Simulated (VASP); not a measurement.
A run of VASP 6.6.1 is set up as follows.

Contents of INCAR:

```
SYSTEM = SrFeBiO2
PREC = Accurate
ENCUT = 520
EDIFF = 1E-7
ISMEAR = -1
SIGMA = 0.1
LREAL = .FALSE.
LASPH = .TRUE.
NELM = 60
ALGO = Normal
ISIF = 2
LWAVE = .FALSE.
LCHARG = .FALSE.
GGA = PE
NBANDS = 56
```

KPOINTS

```
regular mesh
0
G
  4 4 4
  0 0 0
```

The input POSCAR:

```
SrFeBiO2
1.0
    5.3730180000      0.0000000000      0.0000000000
    2.6865090000     -6.1918300000      0.0000000000
    0.0000000000      0.0000000000     -5.2485810000
Fe O Sr Bi
2 4 2 2
Direct
    0.7445000000      0.5110000000      0.7500000000
    0.2555000000      0.4890000000      0.2500000000
    0.2470000000      0.0000000000      0.0000000000
    0.7530000000      0.0000000000      0.5000000000
    0.7530000000      0.0000000000      0.0000000000
    0.2470000000      0.0000000000      0.5000000000
    0.4050000000      0.1900000000      0.7500000000
    0.5950000000      0.8100000000      0.2500000000
    0.0739000000      0.8522000000      0.7500000000
    0.9261000000      0.1478000000      0.2500000000
```

Potentials or basis: VASP PAW PBE potentials, release 64 (Fe, O, Sr_sv, Bi_d).

The run is started by

```bash
$ cat potpaw_PBE.64/Fe/POTCAR potpaw_PBE.64/O/POTCAR potpaw_PBE.64/Sr_sv/POTCAR potpaw_PBE.64/Bi_d/POTCAR > POTCAR
$ mpirun -np 1 vasp_std > vasp.out
```

(1) Predict the pressure.

(2) What does it give for the band gap on the k mesh?

(3) What does it give for the largest force?

## Answers

(1) 26.5 GPa.

(2) zero (bands 45 and 46 overlap by 0.18 eV).

(3) 6.468 eV/Å.

Caveat: the stress differs along the axes, from 23 to 30 GPa; spin-orbit coupling is left out, which moves the levels of the heavy elements; the run has no spin polarisation; forces of over 1 eV/Å act on the atoms, so gaps and moduli don't describe the material at rest.

The PBE single point behind this (10 atoms in its input) took 3.3 min (wall time) on one MPI rank of Intel Xeon 6975P-C (Granite Rapids). The host was shared with other jobs, which can slow a run.
